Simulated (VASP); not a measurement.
Set up this calculation in VASP 6.6.1, as the native input.

- Task: single point
- Functional: r2SCAN
- Potentials or basis: VASP PAW PBE potentials, release 64 (Se)
- Cutoff: 550 eV
- k mesh: 9 × 9 × 9
- Occupations: gaussian, width 0.1 eV
- Spin: no spin polarisation
- Dipole correction: no
- Further INCAR settings: ALGO = Normal; EDIFF = 1e-06; NBANDS = 9

Crystal: Se.

```
Se
1.0
     1.91549    1.10591    0.90931
    -1.91549    1.10591    0.90931
     0.00000   -2.21181    0.90931
Se
1
Direct
  0.00000 0.00000 0.00000
```

The input as run:

POSCAR

```
Se
1.0
    1.9154872822      1.1059070980      0.9093108399
   -1.9154872822      1.1059070980      0.9093108399
    0.0000000000     -2.2118141961      0.9093108399
Se
1
Direct
    0.0000000000      0.0000000000      0.0000000000
```

INCAR.step1

```
  PREC = Accurate
  ENCUT = 550
  ISMEAR = 0
  SIGMA = 0.1
  LREAL = False
  LASPH = True
  NELM = 120
  NBANDS = 9
  GGA = PE
  ALGO = Normal
  EDIFF = 1E-5
  LWAVE = True
  LCHARG = False
  GGA_COMPAT = False
```

INCAR.step2

```
  PREC = Accurate
  ENCUT = 550
  EDIFF = 1E-6
  ISMEAR = 0
  SIGMA = 0.1
  LREAL = False
  LASPH = True
  NELM = 120
  ALGO = Normal
  ISIF = 2
  LWAVE = False
  LCHARG = True
  METAGGA = R2SCAN
  LMIXTAU = True
  LELF = True
  LVHAR = True
  NBANDS = 9
  ISTART = 1
  GGA_COMPAT = False
```

KPOINTS

```
regular mesh
0
Gamma
  9 9 9
```

Potentials or basis: VASP PAW PBE potentials, release 64 (Se).

Command:

```sh
$ cat potpaw_PBE.64/Se/POTCAR > POTCAR
$ cp INCAR.step1 INCAR
$ mpirun -np 1 vasp_std > vasp.out
$ cp INCAR.step2 INCAR
$ mpirun -np 1 vasp_std > vasp.out
```

Results of the run:

* Pressure: 149.0 GPa
* Band gap on the k mesh: zero (bands 3 and 4 overlap by 14.59 eV)

Caveat: the cell stands under pressure; the PAW data sets were made with another functional, which shifts forces and pressure a little.

Wall time 40 s on 1 thread of Intel(R) Xeon(R) Processor (Emerald Rapids), on a shared host, peak memory 0.12 GiB.
